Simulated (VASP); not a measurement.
# AlN in VASP: a series of runs

AlN is run at these levels: PBE+D3(BJ); tasks: single point.

Everything below comes from runs of VASP 6.6.1. Logs are shortened: lines on timing, memory, paths and dates and some standing lists are left out, and cuts for length are marked.

## 1. The cell of the first run

The cell holds a slab with vacuum, 2 atoms: a = 3.227 Å, b = 3.227 Å, c = 28.000 Å, α = 90.00°, β = 90.00°, γ = 120.00°.

## 2. Single point, PBE+D3(BJ)

INCAR reads:

```
ALGO = Normal
DIPOL = 0.5 0.5 0.500
EDIFF = 1E-6
ENCUT = 520
GGA = PE
GGA_COMPAT = False
IDIPOL = 3
ISIF = 2
ISMEAR = 0
IVDW = 12
LASPH = True
LCHARG = False
LDIPOL = True
LREAL = False
LWAVE = False
NBANDS = 11
NELM = 120
NELMDL = -8
PREC = Accurate
SIGMA = 0.02
```

KPOINTS reads:

```
k-points
0
Gamma
  9 9 1
```

POSCAR reads:

```
AlN
1.0
    3.2270000000      0.0000000000      0.0000000000
   -1.6135000000      2.7946639780      0.0000000000
    0.0000000000      0.0000000000     28.0000000000
Al N
1 1
Direct
    0.3333333333      0.6666666667      0.5051071429
    0.6666666667      0.3333333333      0.4948928571
```

Potentials or basis: VASP PAW PBE potentials, release 64 (Al, N).

Started as:

```bash
> cat potpaw_PBE.64/Al/POTCAR potpaw_PBE.64/N/POTCAR > POTCAR
> mpirun -np 1 vasp_std > vasp.out
```

OUTCAR:

```text
EDIFF = 1E-6
   ENCUT = 520
   GGA = PE
   ISIF = 2
   ISMEAR = 0
   IVDW = 12
   LASPH = True
   LREAL = False
   NELM = 120
   NELMDL = -8
   PREC = Accurate
 IVDW          = 12

 ion  position               nearest neighbor table
   1  0.333  0.667  0.505-   2 1.88   2 1.88   2 1.88
   2  0.667  0.333  0.495-   1 1.88   1 1.88   1 1.88

  LATTYP: Found a hexagonal cell.
 ALAT       =     3.2270000000
 C/A-ratio  =     8.6767895879

  Lattice vectors:

 A1 = (   3.2270000000,   0.0000000000,   0.0000000000)
 A2 = (  -1.6135000000,   2.7946639780,   0.0000000000)
 A3 = (   0.0000000000,   0.0000000000,  28.0000000000)

Analysis of symmetry for initial positions (statically):
=====================================================================
 Subroutine PRICEL returns:
 Original cell was already a primitive cell.

 Routine SETGRP: Setting up the symmetry group for a
 hexagonal supercell.

 Subroutine GETGRP returns: Found  6 space group operations
 (whereof  6 operations were pure point group operations)
 out of a pool of 24 trial point group operations.

The static configuration has the point symmetry C_3v.

Analysis of symmetry for dynamics (positions and initial velocities):
=====================================================================
 Subroutine PRICEL returns:
 Original cell was already a primitive cell.

 Routine SETGRP: Setting up the symmetry group for a
 hexagonal supercell.

 Subroutine GETGRP returns: Found  6 space group operations
 (whereof  6 operations were pure point group operations)
 out of a pool of 24 trial point group operations.

The dynamic configuration has the point symmetry C_3v.

 Subroutine INISYM returns: Found  6 space group operations
 (whereof  6 operations are pure point group operations),
 and found     1 'primitive' translations

----------------------------------------------------------------------------------------

                                     Primitive cell

  volume of cell :     252.5147

  direct lattice vectors                    reciprocal lattice vectors
     3.227000000  0.000000000  0.000000000     0.309885342  0.178912386  0.000000000
    -1.613500000  2.794663978  0.000000000     0.000000000  0.357824772  0.000000000
     0.000000000  0.000000000 28.000000000     0.000000000  0.000000000  0.035714286

  length of vectors
     3.227000000  3.227000000 28.000000000     0.357824772  0.357824772  0.035714286

[... 79 lines left out ...]
   NUPDOWN=      -1.0000    fix difference up-down
   EMIN   =  10.00;   EMAX   =-10.00  energy-range for DOS
   EFERMI =   0.00;   METHOD = LEGACY
   ISMEAR =     0;   SIGMA  =   0.02  broadening in eV -4-tet -1-fermi 0-gaus
   EFERMI_NEDOS =   21; number of points for ismear=-14 and -15
   IALGO  =     38    algorithm
   IMIX   =      4    mixing-type and parameters
     AMIX     =   0.40;   BMIX     =  1.00
     AMIX_MAG =   1.60;   BMIX_MAG =  1.00
  volume/ion in A,a.u.               =     126.26       852.03
  Fermi-wavevector in a.u.,A,eV,Ry     =   0.518015  0.978907  3.650986  0.268340
  Thomas-Fermi vector in A             =   1.534706
   LORBIT       =      0    0 simple, 1 ext, 2 COOP (PROOUT), +10 PAW based schemes
   GGA     = PE    functional components
   LHFCALC =     F    Hartree Fock is set to
   AEXX    =    0.0000 exact exchange contribution
   IVDW    =    12    specifies the selected vdW correction
   LEPSILON=     F    determine dielectric tensor
   LRPA    =     F    only Hartree local field effects (RPA)
 non-spin polarized calculation
 Gauss-broadening in eV      SIGMA  =   0.02
  energy-cutoff  :      520.00
  volume of cell :      252.51
 maximum number of plane-waves:      6864
   NGX = 13   NGY = 13   NGZ =105

 number of electron       8.0000002 magnetization

 dipolmoment           0.000000      0.000000     -0.089971 electrons x Angstroem

 Free energy of the ion-electron system (eV)
  ---------------------------------------------------
  ext. energy  EPLUGINS =         0.00000000
  ---------------------------------------------------
  free energy    TOTEN  =       -13.51005376 eV

  energy without entropy =      -13.51005376  energy(sigma->0) =      -13.51005376

 E-fermi :  -4.3138     XC(G=0):  -1.5027

 val. band max:       -4.4596395028   @ k =   0.3333   0.3333   0.0000
 cond. band min:      -2.2588578693   @ k =   0.0000   0.0000   0.0000
 fundamental gap:      2.2007816336
 Fermi energy:        -4.3138424904

 k-point     1 :       0.0000    0.0000    0.0000
  band No.  band energies     occupation
      1     -17.8142      2.00000
      2      -6.6795      2.00000
      3      -5.0825      2.00000
      4      -5.0825      2.00000
      5      -2.2589      0.00000
      6      -0.0168      0.00000
      7       0.4484      0.00000
      8       1.1594      0.00000
      9       1.6264      0.00000
     10       2.2310      0.00000
     11       2.2792      0.00000
[... 141 lines left out ...]
 k-point    12 :       0.3333    0.3333    0.0000
  band No.  band energies     occupation
      1     -16.4545      2.00000
      2      -8.2174      2.00000
      3      -7.7809      2.00000
      4      -4.4596      2.00000
      5       0.2972      0.00000
      6       2.3476      0.00000
      7       4.0224      0.00000
      8       4.6416      0.00000
      9       5.4850      0.00000
     10       6.3129      0.00000
     11       6.3313      0.00000

------------------------ aborting loop because EDIFF is reached ----------------------------------------

 vacuum level on the upper side and lower side of the slab       (xc-potential included)        -0.896         0.876

 Edisp (eV)   -0.17196

 E8    (eV) :    -0.0709

  FORCE on cell =-STRESS in cart. coord.  units (eV):
  Direction    XX          YY          ZZ          XY          YZ          ZX
  --------------------------------------------------------------------------------------
  -------------------------------------------------------------------------------------
  Total      -3.50480    -3.50480    -0.51518     0.00000     0.00000     0.00000
  in kB     -22.23756   -22.23756    -3.26874     0.00000     0.00000     0.00000
  external pressure =      -15.91 kB  Pullay stress =        0.00 kB

 VOLUME and BASIS-vectors are now :
 -----------------------------------------------------------------------------
  energy-cutoff  :      520.00
  volume of cell :      252.51
      direct lattice vectors                 reciprocal lattice vectors
     3.227000000  0.000000000  0.000000000     0.309885342  0.178912386  0.000000000
    -1.613500000  2.794663978  0.000000000     0.000000000  0.357824772  0.000000000
     0.000000000  0.000000000 28.000000000     0.000000000  0.000000000  0.035714286

 POSITION                                       TOTAL-FORCE (eV/Angst)
 -----------------------------------------------------------------------------------
     -0.00000      1.86311     14.14300        -0.000000     -0.000000     -1.772035
      1.61350      0.93155     13.85700         0.000000      0.000000      1.772035
 -----------------------------------------------------------------------------------
    total drift:                               -0.000000      0.000000      0.000018

  FREE ENERGIE OF THE ION-ELECTRON SYSTEM (eV)
  ---------------------------------------------------
  free  energy   TOTEN  =       -13.6820166228 eV

  energy  without entropy=      -13.6820166228  energy(sigma->0) =      -13.68201662

 vacuum level on the upper side and lower side of the slab         0.041         1.870
```

stdout:

```text
POSCAR found type information on POSCAR AlN
 POSCAR found :  2 types and       2 ions
 scaLAPACK will be used
 LDA part: xc-table for (Slater+PW92), standard interpolation
 POSCAR, INCAR and KPOINTS ok, starting setup
 FFT: planning ... GRIDC
 FFT: planning ... GRID_SOFT
 FFT: planning ... GRID
 WAVECAR not read
 entering main loop
```

Wall time 44 s (1 thread of Intel Xeon 8481C, shared host); peak memory 0.35 GiB.

Results:

* Free energy: -13.6820 eV
* Largest force: 1.772 eV/Å
* Band gap on the k mesh: 2.20 eV (least direct gap 2.82 eV)
* Dispersion energy per atom: -0.086 eV

Forces on the atoms (eV/Å):
```
Al   0.000  0.000 -1.772
N    0.000  0.000  1.772
```

## 3. Single point, PBE+D3(BJ)

This run uses another cell than the first one.

INCAR reads:

```
  ALGO = Normal
  DIPOL = 0.5 0.5 0.500
  EDIFF = 1E-6
  ENCUT = 520
  GGA = PE
  GGA_COMPAT = F
  IDIPOL = 3
  ISIF = 2
  ISMEAR = 0
  IVDW = 12
  LASPH = T
  LCHARG = F
  LDIPOL = T
  LREAL = F
  LWAVE = F
  NBANDS = 11
  NELM = 120
  NELMDL = -8
  PREC = Accurate
  SIGMA = 0.02
```

KPOINTS is that of step 2.

POSCAR reads:

```
AlN
1.0
    3.2780000000      0.0000000000      0.0000000000
   -1.6390000000      2.8388312736      0.0000000000
    0.0000000000      0.0000000000     28.0000000000
Al N
1 1
Direct
    0.3333333333      0.6666666667      0.5101964286
    0.6666666667      0.3333333333      0.4898035714
```

Potentials or basis: VASP PAW PBE potentials, release 64 (Al, N).

Started as:

```bash
> cat potpaw_PBE.64/Al/POTCAR potpaw_PBE.64/N/POTCAR > POTCAR
> mpirun -np 1 vasp_std > vasp.out
```

Run time: 72 s. Hardware: 1 thread of AMD EPYC (Zen 3), shared host; peak memory 0.31 GiB.

It converged, with:

* Free energy: -12.7972 eV
* Largest force: 3.520 eV/Å
* Band gap on the k mesh: 1.67 eV (least direct gap 1.78 eV)
* Dispersion energy per atom: -0.083 eV

Forces in eV/Å, atoms in the order of the input:
```
Al   0.000  0.000 -3.520
N    0.000  0.000  3.520
```

Levels at points of the mesh, in eV from the valence-band top:
| k point | band 1 | band 2 | band 3 | band 4 | band 5 | band 6 | band 7 | band 8 |
| --- | --- | --- | --- | --- | --- | --- | --- | --- |
| (0.00, 0.00, 0.00) | -12.90 | -2.50 | -0.10 | -0.10 | 1.67 | 4.09 | 4.62 | 5.43 |

(Continued in part 2 of 2.)
